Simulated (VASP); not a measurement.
# Cr (Pm-3m) in VASP: a series of runs

Runs on Cr. Level: PBE. Tasks: single point, relaxation of cell and atoms.

All numbers are computed with VASP 6.6.1; they aren't measurements. Logs are shortened: lines on timing, memory, paths and dates and some standing lists are left out, and cuts for length are marked.

### 1 The cell of the first run

Symmetry: Pm-3m, No. 221, cubic system. The conventional cell has a = 2.339 Å, b = 2.339 Å, c = 2.339 Å, α = 90.00°, β = 90.00°, γ = 90.00°. Within 3.1 Å of Cr (site symmetry m-3m) lie 6 Cr at 2.34 Å.

### 2 Single point, PBE

INCAR reads:

```
  PREC = Accurate
  ENCUT = 520
  EDIFF = 1E-7
  ISMEAR = 0
  SIGMA = 0.1
  LREAL = False
  LASPH = True
  NELM = 100
  ALGO = Normal
  ISIF = 2
  LWAVE = False
  LCHARG = True
  GGA = PE
  LELF = True
  LVHAR = True
  NBANDS = 12
```

KPOINTS reads:

```
Automatic mesh
0
Gamma
  18 18 18
```

POSCAR reads:

```
Cr
1.0
    2.3388339621      0.0000000000      0.0000000000
    0.0000000000      2.3388339621      0.0000000000
    0.0000000000      0.0000000000      2.3388339621
Cr
1
Direct
    0.0000000000      0.0000000000      0.0000000000
```

Potentials or basis: VASP PAW PBE potentials, release 64 (Cr_pv).

The run is started by

```sh
$ cat potpaw_PBE.64/Cr_pv/POTCAR > POTCAR
$ mpirun -np 1 vasp_std > vasp.out
```

OUTCAR:

```text
PREC = Accurate
   ENCUT = 520
   EDIFF = 1E-7
   ISMEAR = 0
   LREAL = False
   LASPH = True
   NELM = 100
   ISIF = 2
   GGA = PE

 ion  position               nearest neighbor table
   1  0.000  0.000  0.000-

  LATTYP: Found a simple cubic cell.
 ALAT       =     2.3388339621

  Lattice vectors:

 A1 = (   2.3388339621,   0.0000000000,   0.0000000000)
 A2 = (   0.0000000000,   2.3388339621,   0.0000000000)
 A3 = (   0.0000000000,   0.0000000000,   2.3388339621)

Analysis of symmetry for initial positions (statically):
=====================================================================
 Subroutine PRICEL returns:
 Original cell was already a primitive cell.

 Routine SETGRP: Setting up the symmetry group for a
 simple cubic supercell.

 Subroutine GETGRP returns: Found 48 space group operations
 (whereof 48 operations were pure point group operations)
 out of a pool of 48 trial point group operations.

The static configuration has the point symmetry O_h .

Analysis of symmetry for dynamics (positions and initial velocities):
=====================================================================
 Subroutine PRICEL returns:
 Original cell was already a primitive cell.

 Routine SETGRP: Setting up the symmetry group for a
 simple cubic supercell.

 Subroutine GETGRP returns: Found 48 space group operations
 (whereof 48 operations were pure point group operations)
 out of a pool of 48 trial point group operations.

The dynamic configuration has the point symmetry O_h .

 Subroutine INISYM returns: Found 48 space group operations
 (whereof 48 operations are pure point group operations),
 and found     1 'primitive' translations

----------------------------------------------------------------------------------------

                                     Primitive cell

  volume of cell :      12.7938

  direct lattice vectors                    reciprocal lattice vectors
     2.338833962  0.000000000  0.000000000     0.427563485  0.000000000  0.000000000
     0.000000000  2.338833962  0.000000000     0.000000000  0.427563485  0.000000000
     0.000000000  0.000000000  2.338833962     0.000000000  0.000000000  0.427563485

  length of vectors
     2.338833962  2.338833962  2.338833962     0.427563485  0.427563485  0.427563485

  position of ions in fractional coordinates (direct lattice)
     0.000000000  0.000000000  0.000000000

  ion indices of the primitive-cell ions
   primitive index   ion index
                 1           1

----------------------------------------------------------------------------------------

 KPOINTS: Automatic mesh

Automatic generation of k-mesh.
 Grid dimensions read from file:
 generate k-points for:   18   18   18

 Generating k-lattice:

  Cartesian coordinates                     Fractional coordinates (reciprocal lattice)
     0.023753527  0.000000000  0.000000000     0.055555556  0.000000000  0.000000000
     0.000000000  0.023753527  0.000000000     0.000000000  0.055555556  0.000000000
     0.000000000  0.000000000  0.023753527     0.000000000  0.000000000  0.055555556

  Length of vectors
     0.023753527  0.023753527  0.023753527

  Shift w.r.t. Gamma in fractional coordinates (k-lattice)
     0.000000000  0.000000000  0.000000000

 Subroutine IBZKPT returns following result:
 ===========================================

 Found    220 irreducible k-points:

 Following reciprocal coordinates:
            Coordinates               Weight
  0.000000  0.000000  0.000000      1.000000
  0.055556  0.000000  0.000000      6.000000
  0.111111  0.000000  0.000000      6.000000
  0.166667  0.000000  0.000000      6.000000
  0.222222  0.000000  0.000000      6.000000
  0.277778  0.000000  0.000000      6.000000
[... 16 lines left out ...]
  0.277778  0.111111  0.000000     24.000000
  0.333333  0.111111  0.000000     24.000000
 [... further k-points ...]
   k-points           NKPTS =    220   k-points in BZ     NKDIM =    220   number of bands    NBANDS=     12
   number of dos      NEDOS =    301   number of ions     NIONS =      1
   total plane-waves  NPLWV =   5832
   dimension x,y,z NGX =    18 NGY =   18 NGZ =   18
   dimension x,y,z NGXF=    36 NGYF=   36 NGZF=   36
   ions per type =               1
   NGX,Y,Z   is equivalent  to a cutoff of  12.79, 12.79, 12.79 a.u.
   NGXF,Y,Z  is equivalent  to a cutoff of  25.59, 25.59, 25.59 a.u.
 SYSTEM =  unknown system
   PREC   = accura    normal or accurate (medium, high low for compatibility)
   ISTART =      0    job   : 0-new  1-cont  2-samecut
   ICHARG =      2    charge: 1-file 2-atom 10-const
   ISPIN  =      1    spin polarized calculation?
   LNONCOLLINEAR =      F non collinear calculations
   LSORBIT =      F    spin-orbit coupling
   LASPH  =      T    aspherical Exc in radial PAW
   ENCUT  =  520.0 eV  38.22 Ry    6.18 a.u.   4.35  4.35  4.35*2*pi/ulx,y,z
   NELM   =    100;   NELMIN=  2; NELMDL= -5     # of ELM steps
   EDIFF  = 0.1E-06   stopping-criterion for ELM
   LREAL  =      F    real-space projection
   EDIFFG = 0.1E-05   stopping-criterion for IOM
   NSW    =      0    number of steps for IOM
   IBRION =     -1    ionic relax: 0-MD 1-quasi-New 2-CG
   NFREE  =      0    steps in history (QN), initial steepest desc. (CG)
   ISIF   =      2    stress and relaxation
   ISYM   =      2    0-nonsym 1-usesym 2-fastsym
   POTIM  = 0.5000    time-step for ionic-motion
   TEBEG  =    0.0;   TEEND  =   0.0 temperature during run
   PSTRESS=    0.0 pullay stress
   NELECT =      12.0000    total number of electrons
   NUPDOWN=      -1.0000    fix difference up-down
   EMIN   =  10.00;   EMAX   =-10.00  energy-range for DOS
   EFERMI =   0.00;   METHOD = LEGACY
   ISMEAR =     0;   SIGMA  =   0.10  broadening in eV -4-tet -1-fermi 0-gaus
   EFERMI_NEDOS =   21; number of points for ismear=-14 and -15
   IALGO  =     38    algorithm
   IMIX   =      4    mixing-type and parameters
     AMIX     =   0.40;   BMIX     =  1.00
     AMIX_MAG =   1.60;   BMIX_MAG =  1.00
  volume/ion in A,a.u.               =      12.79        86.34
  Fermi-wavevector in a.u.,A,eV,Ry     =   1.602517  3.028317 34.940568  2.568059
  Thomas-Fermi vector in A             =   2.699325
   LORBIT       =      0    0 simple, 1 ext, 2 COOP (PROOUT), +10 PAW based schemes
   GGA     = PE    functional components
   LHFCALC =     F    Hartree Fock is set to
   AEXX    =    0.0000 exact exchange contribution
   IVDW    =     0    specifies the selected vdW correction
   LEPSILON=     F    determine dielectric tensor
   LRPA    =     F    only Hartree local field effects (RPA)
 non-spin polarized calculation
 Gauss-broadening in eV      SIGMA  =   0.10
  energy-cutoff  :      520.00
  volume of cell :       12.79
 maximum number of plane-waves:       360
 NGX is ok and might be reduce to    18
   NGX =  9   NGY =  9   NGZ =  9

 number of electron      12.0000001 magnetization

 Free energy of the ion-electron system (eV)
  ---------------------------------------------------
  ext. energy  EPLUGINS =         0.00000000
  ---------------------------------------------------
  free energy    TOTEN  =        -8.49809020 eV

  energy without entropy =       -8.48935461  energy(sigma->0) =       -8.49372241

 E-fermi :   9.7018     XC(G=0): -12.9585

 val. band max:        9.6913809971   @ k =   0.5000   0.3333   0.1667
 cond. band min:       9.7084047549   @ k =   0.5000   0.3333   0.1111
 fundamental gap:      0.0170237578
 Fermi energy:         9.7018023765

 k-point     1 :       0.0000    0.0000    0.0000
  band No.  band energies     occupation
      1     -32.8532      2.00000
      2     -32.8532      2.00000
      3     -32.8532      2.00000
      4       2.3164      2.00000
      5       6.4951      2.00000
      6       6.4951      2.00000
      7      12.1359      0.00000
      8      12.1359      0.00000
      9      12.1359      0.00000
     10      17.2045      0.00000
     11      29.2722      0.00000
     12      29.2722      0.00000

 k-point     2 :       0.0556    0.0000    0.0000
  band No.  band energies     occupation
      1     -32.8857      2.00000
      2     -32.8505      2.00000
      3     -32.8505      2.00000
      4       2.4154      2.00000
      5       6.5165      2.00000
      6       6.5666      2.00000
      7      12.0672      0.00000
      8      12.0672      0.00000
      9      12.1412      0.00000
     10      17.2044      0.00000
     11      28.3178      0.00000
     12      29.4227      0.00000

 k-point     3 :       0.1111    0.0000    0.0000
  band No.  band energies     occupation
      1     -32.9787      2.00000
      2     -32.8426      2.00000
      3     -32.8426      2.00000
      4       2.7052      2.00000
      5       6.5786      2.00000
      6       6.7761      2.00000
      7      11.8739      0.00000
      8      11.8739      0.00000
      9      12.1563      0.00000
     10      17.2044      0.00000
     11      26.4311      0.00000
     12      29.8621      0.00000
[... 286 lines left out ...]
 k-point    23 :       0.2778    0.1111    0.0000
  band No.  band energies     occupation
      1     -33.4542      2.00000
      2     -32.9200      2.00000
      3     -32.7891      2.00000
      4       4.7551      2.00000
      5       7.1452      2.00000
      6       8.0874      2.00000
      7      10.7498      0.00000
      8      10.9558      0.00000
      9      12.0050      0.00000
     10      17.2035      0.00000
     11      21.0076      0.00000
     12      28.6567      0.00000

 k-point    24 :       0.3333    0.1111    0.0000
  band No.  band energies     occupation
      1     -33.6187      2.00000
      2     -32.9038      2.00000
      3     -32.7741      2.00000
      4       5.4457      2.00000
      5       7.2782      2.00000
      6       8.3544      2.00000
      7      10.6598      0.00000
      8      10.6811      0.00000
      9      12.0387      0.00000
     10      17.2023      0.00000
     11      19.4258      0.00000
     12      29.2519      0.00000

 [... further k-points ...]
[... 5 lines left out ...]
  --------------------------------------------------------------------------------------
  -------------------------------------------------------------------------------------
  Total       -0.0155827     -0.0155827     -0.0155827     -0.0000000     -0.0000000      0.0000000
  in kB       -1.9514446     -1.9514446     -1.9514446     -0.0000000     -0.0000000      0.0000000
  external PRESSURE =      -1.9514446 kB  Pullay stress =       0.0000000 kB

 VOLUME and BASIS-vectors are now :
 -----------------------------------------------------------------------------
  energy-cutoff  :      520.00
  volume of cell :       12.79
      direct lattice vectors                 reciprocal lattice vectors
     2.338833962  0.000000000  0.000000000     0.427563485  0.000000000  0.000000000
     0.000000000  2.338833962  0.000000000     0.000000000  0.427563485  0.000000000
     0.000000000  0.000000000  2.338833962     0.000000000  0.000000000  0.427563485

 POSITION                                       TOTAL-FORCE (eV/Angst)
 -----------------------------------------------------------------------------------
      0.00000      0.00000      0.00000         0.000000      0.000000      0.000000
 -----------------------------------------------------------------------------------
    total drift:                                0.000000      0.000000      0.000000

  FREE ENERGIE OF THE ION-ELECTRON SYSTEM (eV)
  ---------------------------------------------------
  free  energy   TOTEN  =        -8.4980902040 eV

  energy  without entropy=       -8.4893546064  energy(sigma->0) =       -8.49372241
```

Wall time 20 s (1 thread of Intel Xeon Platinum 8259CL at 2.50GHz (Skylake/Cascade Lake), shared host); peak memory 0.14 GiB.

What came out:

```
Free energy            : -8.4981 eV
Pressure               : -0.2 GPa
Band gap on the k mesh : zero (band 6 reaches 10.70 eV, above the bottom of band 7 at 9.02 eV)
```

Caveat: the run has no spin polarisation. Spin polarisation is off, so any magnetic state and its effect on volume and gap are missing.

### 3 Relaxation of cell and atoms, PBE

This run uses another cell than the first one, of 12.83 Å³/atom, 1.003 times its volume.

INCAR reads:

```
PREC = Accurate
ENCUT = 600
EDIFF = 1E-7
ISMEAR = 0
SIGMA = 0.1
LREAL = False
LASPH = True
NELM = 60
ALGO = Fast
ISIF = 3
LWAVE = False
LCHARG = False
GGA = PE
IBRION = 2
NSW = 100
EDIFFG = -0.01
```

KPOINTS reads:

```
regular mesh
0
Gamma
  18 18 18
```

POSCAR reads:

```
Cr
1.0
    2.3412147518      0.0000000000      0.0000000000
    0.0000000000      2.3412147518      0.0000000000
    0.0000000000      0.0000000000      2.3412147518
Cr
1
Direct
    0.0000000000      0.0000000000      0.0000000000
```

Potentials or basis: VASP PAW PBE potentials, release 64 (Cr_pv).

The run is started by

```sh
$ cat potpaw_PBE.64/Cr_pv/POTCAR > POTCAR
$ mpirun -np 1 vasp_std > vasp.out
```

It took 68 s on 1 thread of Intel Xeon Platinum 8259CL at 2.50GHz (Skylake/Cascade Lake), shared host; peak memory 0.16 GiB.

Results (log left out):

| Item | Value |
| --- | --- |
| Free energy | -8.4980 eV |
| Relaxed volume | 12.78 Å³/atom |
| Relaxed cell | a = 2.338 Å, b = 2.338 Å, c = 2.338 Å, α = 90.00°, β = 90.00°, γ = 90.00° |
| Space group after relaxing (to 0.05 Å) | Pm-3m (No. 221) |
| Energy gained by relaxing | 0.1 meV/atom |
| Ionic steps | 3 |
| Pressure after relaxing | 0.0 GPa |
| Band gap on the k mesh | zero (band 6 reaches 10.72 eV, above the bottom of band 7 at 9.04 eV) |

Step by step:
| step | energy change (eV) | largest force (eV/Å) | pressure (GPa) | volume (Å³) |
| --- | --- | --- | --- | --- |
| 1 | 0.0000 | 0.0000 | -0.73 | 12.83 |
| 2 | 0.0000 | 0.0000 | 0.80 | 12.72 |
| 3 | -0.0001 | 0.0000 | 0.00 | 12.78 |

Final structure:
```
Cr
1.0
     2.33773    0.00000    0.00000
     0.00000    2.33773    0.00000
     0.00000    0.00000    2.33773
Cr
1
Direct
  0.00000 0.00000 0.00000
```

Levels at points of the mesh, in eV from the Fermi level:
| k point | band 3 | band 4 | band 5 | band 6 | band 7 | band 8 | band 9 | band 10 |
| --- | --- | --- | --- | --- | --- | --- | --- | --- |
| (0.00, 0.00, 0.00) | -42.55 | -7.39 | -3.21 | -3.21 | 2.44 | 2.44 | 2.44 | 7.50 |
| (0.50, 0.00, 0.00) | -42.46 | -3.13 | -2.45 | -0.72 | 0.48 | 0.48 | 2.62 | 7.24 |
| (0.50, 0.50, 0.00) | -42.37 | -4.58 | -1.71 | 0.90 | 0.90 | 3.70 | 6.16 | 6.16 |
| (0.50, 0.50, 0.50) | -43.30 | -2.96 | -2.96 | -2.96 | 3.81 | 3.81 | 7.50 | 11.12 |

Caveat: the run has no spin polarisation. Spin polarisation is off, so any magnetic state and its effect on volume and gap are missing.
